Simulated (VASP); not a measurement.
# Te2Mo in VASP: relaxation of the atoms with PBE+D3(BJ)

Aim: the relaxation of the atoms of Te2Mo with PBE+D3(BJ).

Everything below comes from runs of VASP 6.6.1. Logs are shortened: lines on timing, memory, paths and dates and some standing lists are left out, and cuts for length are marked.

**1. The cell of the first run**

The cell holds a slab with vacuum, 6 atoms: a = 3.504 Å, b = 3.504 Å, c = 24.768 Å, α = 90.00°, β = 90.00°, γ = 120.00°.

**2. Relaxation of the atoms, PBE+D3(BJ)**

Input file INCAR:

```
  PREC = Accurate
  ENCUT = 450
  EDIFF = 1E-7
  ISMEAR = 0
  SIGMA = 0.05
  LREAL = F
  LASPH = T
  NELM = 300
  ALGO = Normal
  ISIF = 2
  LWAVE = F
  LCHARG = F
  LDIPOL = T
  IDIPOL = 3
  DIPOL = 0.5 0.5 0.401
  GGA = PE
  IVDW = 12
  IBRION = 2
  NSW = 40
  EDIFFG = -0.003
  GGA_COMPAT = F
  NELMIN = 4
  NELMDL = -8
  AMIX = 0.1
  BMIX = 1E-4
  AMIX_MAG = 0.4
  BMIX_MAG = 1E-4
  KPAR = 4
```

Input file KPOINTS:

```
regular mesh
0
Gamma
  9 9 1
```

Input file POSCAR:

```
Te2Mo
1.0
    3.5038817003      0.0000000000      0.0000000000
   -1.7519408501      3.0344505643      0.0000000000
    0.0000000000      0.0000000000     24.7677199090
Te Mo
4 2
Selective dynamics
Direct
    0.3333333333      0.6666666667      0.1816881011  F F F
    0.3333333333      0.6666666667      0.3283368177  F F T
    0.6666666667      1.3333333333      0.4746335819  F F T
    0.6666666667      1.3333333333      0.6212759809  F F T
    0.6666666667      0.3333333333      0.2550123525  F F T
    0.3333333333      1.6666666667      0.5479526520  F F T
```

Potentials or basis: VASP PAW PBE potentials, release 64 (Te, Mo_sv).

Launch:

```console
cat potpaw_PBE.64/Te/POTCAR potpaw_PBE.64/Mo_sv/POTCAR > POTCAR
mpirun -np 4 vasp_std > vasp.out
```

OUTCAR:

```text
PREC = Accurate
   ENCUT = 450
   EDIFF = 1E-7
   ISMEAR = 0
   LREAL = F
   LASPH = T
   NELM = 300
   ISIF = 2
   GGA = PE
   IVDW = 12
   IBRION = 2
   NSW = 40
   EDIFFG = -0.003
   NELMIN = 4
   NELMDL = -8
   AMIX = 0.1
   AMIX_MAG = 0.4
 IVDW          = 12

 ion  position               nearest neighbor table
   1  0.333  0.667  0.182-   5 2.72   5 2.72   5 2.72   2 3.63
   2  0.333  0.667  0.328-   5 2.72   5 2.72   5 2.72   1 3.63
   3  0.667  0.333  0.475-   6 2.72   6 2.72   6 2.72   4 3.63
   4  0.667  0.333  0.621-   6 2.72   6 2.72   6 2.72   3 3.63
   5  0.667  0.333  0.255-   1 2.72   1 2.72   1 2.72   2 2.72   2 2.72   2 2.72
   6  0.333  0.667  0.548-   3 2.72   3 2.72   3 2.72   4 2.72   4 2.72   4 2.72

  LATTYP: Found a hexagonal cell.
 ALAT       =     3.5038817003
 C/A-ratio  =     7.0686518631

  Lattice vectors:

 A1 = (   3.5038817003,   0.0000000000,   0.0000000000)
 A2 = (  -1.7519408501,   3.0344505643,   0.0000000000)
 A3 = (   0.0000000000,   0.0000000000,  24.7677199090)

Analysis of symmetry for initial positions (statically):
=====================================================================
 Subroutine PRICEL returns:
 Original cell was already a primitive cell.

 Routine SETGRP: Setting up the symmetry group for a
 hexagonal supercell.

 Subroutine GETGRP returns: Found 12 space group operations
 (whereof  6 operations were pure point group operations)
 out of a pool of 24 trial point group operations.

The static configuration has the point symmetry C_3v.
 The point group associated with its full space group is D_3d.

Analysis of symmetry for dynamics (positions and initial velocities):
=====================================================================
 Subroutine PRICEL returns:
 Original cell was already a primitive cell.

 Routine SETGRP: Setting up the symmetry group for a
 hexagonal supercell.

 Subroutine GETGRP returns: Found 12 space group operations
 (whereof  6 operations were pure point group operations)
 out of a pool of 24 trial point group operations.

The dynamic configuration has the point symmetry C_3v.
 The point group associated with its full space group is D_3d.

Analysis of constrained symmetry for selective dynamics:
=====================================================================
 Subroutine PRICEL returns:
 Original cell was already a primitive cell.

 Routine SETGRP: Setting up the symmetry group for a
 hexagonal supercell.

 Subroutine GETGRP returns: Found  6 space group operations
 (whereof  6 operations were pure point group operations)
 out of a pool of 24 trial point group operations.

The constrained configuration has the point symmetry C_3v.

 Subroutine INISYM returns: Found  6 space group operations
 (whereof  6 operations are pure point group operations),
 and found     1 'primitive' translations

----------------------------------------------------------------------------------------

                                     Primitive cell

  volume of cell :     263.3392

  direct lattice vectors                    reciprocal lattice vectors
     3.503881700  0.000000000  0.000000000     0.285397763  0.164774475  0.000000000
    -1.751940850  3.034450564  0.000000000     0.000000000  0.329548951  0.000000000
     0.000000000  0.000000000 24.767719909     0.000000000  0.000000000  0.040375134

  length of vectors
     3.503881700  3.503881700 24.767719909     0.329548951  0.329548951  0.040375134

  position of ions in fractional coordinates (direct lattice)
     0.333333333  0.666666667  0.181688101
     0.333333333  0.666666667  0.328336818
     0.666666667  0.333333333  0.474633582
     0.666666667  0.333333333  0.621275981
     0.666666667  0.333333333  0.255012353
     0.333333333  0.666666667  0.547952652

  ion indices of the primitive-cell ions
   primitive index   ion index
                 1           1
                 2           2
                 3           3
                 4           4
                 5           5
                 6           6

----------------------------------------------------------------------------------------

 KPOINTS: regular mesh

Automatic generation of k-mesh.
 Grid dimensions read from file:
 generate k-points for:    9    9    1

 Generating k-lattice:

  Cartesian coordinates                     Fractional coordinates (reciprocal lattice)
     0.031710863  0.018308275  0.000000000     0.111111111  0.000000000  0.000000000
     0.000000000  0.036616550  0.000000000     0.000000000  0.111111111  0.000000000
     0.000000000  0.000000000  0.040375134     0.000000000  0.000000000  1.000000000

  Length of vectors
     0.036616550  0.036616550  0.040375134

  Shift w.r.t. Gamma in fractional coordinates (k-lattice)
     0.000000000  0.000000000  0.000000000

 Subroutine IBZKPT returns following result:
 ===========================================

 Found     12 irreducible k-points:

 Following reciprocal coordinates:
            Coordinates               Weight
  0.000000  0.000000  0.000000      1.000000
  0.111111  0.000000  0.000000      6.000000
  0.222222 -0.000000  0.000000      6.000000
  0.333333  0.000000  0.000000      6.000000
  0.444444 -0.000000  0.000000      6.000000
  0.111111  0.111111  0.000000      6.000000
  0.222222  0.111111  0.000000     12.000000
  0.333333  0.111111  0.000000     12.000000
  0.444444  0.111111  0.000000      6.000000
  0.222222  0.222222  0.000000      6.000000
  0.333333  0.222222  0.000000     12.000000
  0.333333  0.333333  0.000000      2.000000
   k-points           NKPTS =     12   k-points in BZ     NKDIM =     12   number of bands    NBANDS=     31
   number of dos      NEDOS =    301   number of ions     NIONS =      6
   total plane-waves  NPLWV = 103680
   dimension x,y,z NGX =    24 NGY =   24 NGZ =  180
   dimension x,y,z NGXF=    48 NGYF=   48 NGZF=  360
   ions per type =               4   2
   NGX,Y,Z   is equivalent  to a cutoff of  11.39, 11.39, 12.08 a.u.
   NGXF,Y,Z  is equivalent  to a cutoff of  22.77, 22.77, 24.16 a.u.
 SYSTEM =  unknown system
   PREC   = accura    normal or accurate (medium, high low for compatibility)
   ISTART =      0    job   : 0-new  1-cont  2-samecut
   ICHARG =      2    charge: 1-file 2-atom 10-const
   ISPIN  =      1    spin polarized calculation?
   LNONCOLLINEAR =      F non collinear calculations
   LSORBIT =      F    spin-orbit coupling
   LASPH  =      T    aspherical Exc in radial PAW
   ENCUT  =  450.0 eV  33.07 Ry    5.75 a.u.   6.06  6.06 42.84*2*pi/ulx,y,z
   NELM   =    300;   NELMIN=  4; NELMDL= -8     # of ELM steps
   EDIFF  = 0.1E-06   stopping-criterion for ELM
   LREAL  =      F    real-space projection
   EDIFFG = -.3E-02   stopping-criterion for IOM
   NSW    =     40    number of steps for IOM
   IBRION =      2    ionic relax: 0-MD 1-quasi-New 2-CG
   NFREE  =      1    steps in history (QN), initial steepest desc. (CG)
   ISIF   =      2    stress and relaxation
   ISYM   =      2    0-nonsym 1-usesym 2-fastsym
   POTIM  = 0.5000    time-step for ionic-motion
   TEBEG  =    0.0;   TEEND  =   0.0 temperature during run
   PSTRESS=    0.0 pullay stress
   NELECT =      52.0000    total number of electrons
   NUPDOWN=      -1.0000    fix difference up-down
   EMIN   =  10.00;   EMAX   =-10.00  energy-range for DOS
   EFERMI =   0.00;   METHOD = LEGACY
   ISMEAR =     0;   SIGMA  =   0.05  broadening in eV -4-tet -1-fermi 0-gaus
   EFERMI_NEDOS =   21; number of points for ismear=-14 and -15
   IALGO  =     38    algorithm
   IMIX   =      4    mixing-type and parameters
     AMIX     =   0.10;   BMIX     =  0.00
     AMIX_MAG =   0.40;   BMIX_MAG =  0.00
  volume/ion in A,a.u.               =      43.89       296.18
  Fermi-wavevector in a.u.,A,eV,Ry     =   0.953317  1.801508 12.365161  0.908814
  Thomas-Fermi vector in A             =   2.081961
   LORBIT       =      0    0 simple, 1 ext, 2 COOP (PROOUT), +10 PAW based schemes
   GGA     = PE    functional components
   LHFCALC =     F    Hartree Fock is set to
   AEXX    =    0.0000 exact exchange contribution
   IVDW    =    12    specifies the selected vdW correction
   LEPSILON=     F    determine dielectric tensor
   LRPA    =     F    only Hartree local field effects (RPA)
 conjugate gradient relaxation of ions
 non-spin polarized calculation
 Gauss-broadening in eV      SIGMA  =   0.05
  energy-cutoff  :      450.00
  volume of cell :      263.34
 maximum number of plane-waves:      5756
   NGX = 13   NGY = 13   NGZ = 85

--------------------------------------- Ionic step        1  -------------------------------------------

 number of electron      52.0000010 magnetization

 Free energy of the ion-electron system (eV)
  ---------------------------------------------------
  ext. energy  EPLUGINS =         0.00000000
  ---------------------------------------------------
  free energy    TOTEN  =       -36.01883776 eV

  energy without entropy =      -36.01883776  energy(sigma->0) =      -36.01883776

------------------------ aborting loop because EDIFF is reached ----------------------------------------

 Edisp (eV)   -2.76040

 E8    (eV) :    -1.3062
[... 117 lines left out ...]
  FREE ENERGIE OF THE ION-ELECTRON SYSTEM (eV)
  ---------------------------------------------------
  free  energy   TOTEN  =       -38.7811811604 eV

  energy  without entropy=      -38.7811811604  energy(sigma->0) =      -38.78118116

[... ionic steps 4 to 25 ...]

--------------------------------------- Ionic step       26  -------------------------------------------

 number of electron      52.0000010 magnetization

------------------------ aborting loop because EDIFF is reached ----------------------------------------
[... 77 lines left out ...]
  FREE ENERGIE OF THE ION-ELECTRON SYSTEM (eV)
  ---------------------------------------------------
  free  energy   TOTEN  =       -38.8170054748 eV

  energy  without entropy=      -38.8170054748  energy(sigma->0) =      -38.81700547

 dipolmoment           0.000000      0.000000      0.000004 electrons x Angstroem

--------------------------------------- Ionic step       28  -------------------------------------------

 number of electron      52.0000010 magnetization

 dipolmoment           0.000000      0.000000     -0.000015 electrons x Angstroem

 Free energy of the ion-electron system (eV)
  ---------------------------------------------------
  ext. energy  EPLUGINS =         0.00000000
  ---------------------------------------------------
  free energy    TOTEN  =       -35.96839907 eV

  energy without entropy =      -35.96839907  energy(sigma->0) =      -35.96839907

 E-fermi :   2.9907     XC(G=0):  -6.3478

 val. band max:        2.6480456012   @ k =   0.0000   0.0000   0.0000
 cond. band min:       3.5388745661   @ k =   0.2222   0.2222   0.0000
 fundamental gap:      0.8908289649
 Fermi energy:         2.9907350242

 k-point     1 :       0.0000    0.0000    0.0000
  band No.  band energies     occupation
      1     -58.1848      2.00000
      2     -58.1847      2.00000
      3     -32.3601      2.00000
      4     -32.3601      2.00000
      5     -32.2204      2.00000
      6     -32.2204      2.00000
[... 397 lines left out ...]
     30       4.5459      0.00000
     31       5.0178      0.00000

------------------------ aborting loop because EDIFF is reached ----------------------------------------

 vacuum level on the upper side and lower side of the slab       (xc-potential included)        -0.082        -0.091

 Edisp (eV)   -2.84861

 E8    (eV) :    -1.3474

  FORCE on cell =-STRESS in cart. coord.  units (eV):
  Direction    XX          YY          ZZ          XY          YZ          ZX
  --------------------------------------------------------------------------------------
  -------------------------------------------------------------------------------------
  Total      -0.21709    -0.21709    -0.04811    -0.00000     0.00000     0.00000
  in kB      -1.32080    -1.32080    -0.29273    -0.00000     0.00000     0.00000
  external pressure =       -0.98 kB  Pullay stress =        0.00 kB
[... 21 lines left out ...]
  FREE ENERGIE OF THE ION-ELECTRON SYSTEM (eV)
  ---------------------------------------------------
  free  energy   TOTEN  =       -38.8170101686 eV

  energy  without entropy=      -38.8170101686  energy(sigma->0) =      -38.81701017

 reached required accuracy - stopping structural energy minimisation

 vacuum level on the upper side and lower side of the slab         7.229         7.220
```

Wall time 11 min (4 MPI ranks of Intel Xeon Platinum 8375C at 2.90GHz (Ice Lake), shared host); peak memory 0.37 GiB.

What came out:

```
Free energy                : -38.8170 eV
Energy gained by relaxing  : 6.3 meV/atom
Ionic steps                : 28
Band gap on the k mesh     : 0.89 eV (least direct gap 1.13 eV)
Dispersion energy per atom : -0.475 eV
```

The path:
```csv
step,energy change (eV),largest force on free atoms (eV/Å),pressure (GPa)
1,0.0000,0.1472,-0.23
2,-0.0015,0.0741,-0.35
3,-0.0019,0.1449,-0.50
4,-0.0028,0.0908,-0.56
5,-0.0032,0.1776,-0.69
6,-0.0033,0.1475,-0.65
7,-0.0041,0.1045,-0.60
8,-0.0048,0.0938,-0.52
9,-0.0049,0.1110,-0.49
10,-0.0056,0.0980,-0.48
11,-0.0064,0.1427,-0.45
12,-0.0068,0.1407,-0.45
13,-0.0081,0.1338,-0.45
14,-0.0106,0.1358,-0.44
15,-0.0151,0.1667,-0.42
16,-0.0222,0.2298,-0.39
17,-0.0276,0.3586,-0.30
18,-0.0295,0.2898,-0.26
19,-0.0327,0.1574,-0.15
20,-0.0299,0.3963,0.09
21,-0.0332,0.2085,-0.10
22,-0.0345,0.1777,-0.07
23,-0.0368,0.0894,0.01
24,-0.0370,0.0635,0.04
25,-0.0374,0.0473,0.00
26,-0.0378,0.0214,-0.09
27,-0.0378,0.0143,-0.10
28,-0.0378,0.0024,-0.10
```

Final structure:
```cif
data_structure
_symmetry_space_group_name_H-M 'P 1'
_symmetry_Int_Tables_number 1
_cell_length_a 3.5039
_cell_length_b 3.5039
_cell_length_c 24.7677
_cell_angle_alpha 90.000
_cell_angle_beta 90.000
_cell_angle_gamma 120.000
_cell_volume 263.34
loop_
_atom_site_label
_atom_site_type_symbol
_atom_site_fract_x
_atom_site_fract_y
_atom_site_fract_z
_atom_site_occupancy
Te1 Te 0.33333 0.66667 0.18169 1
Te2 Te 0.33333 0.66667 0.32837 1
Te3 Te 0.66667 0.33333 0.45795 1
Te4 Te 0.66667 0.33333 0.60465 1
Mo1 Mo 0.66667 0.33333 0.25499 1
Mo2 Mo 0.33333 0.66667 0.53134 1
```

Levels at points of the mesh, in eV from the valence-band top:
| k point | band 23 | band 24 | band 25 | band 26 | band 27 | band 28 | band 29 | band 30 |
| --- | --- | --- | --- | --- | --- | --- | --- | --- |
| (0.00, 0.00, 0.00) | -1.00 | -1.00 | -0.89 | 0.00 | 2.92 | 2.92 | 3.04 | 3.04 |

Caveat: spin-orbit coupling is left out, which moves the levels of the heavy elements.
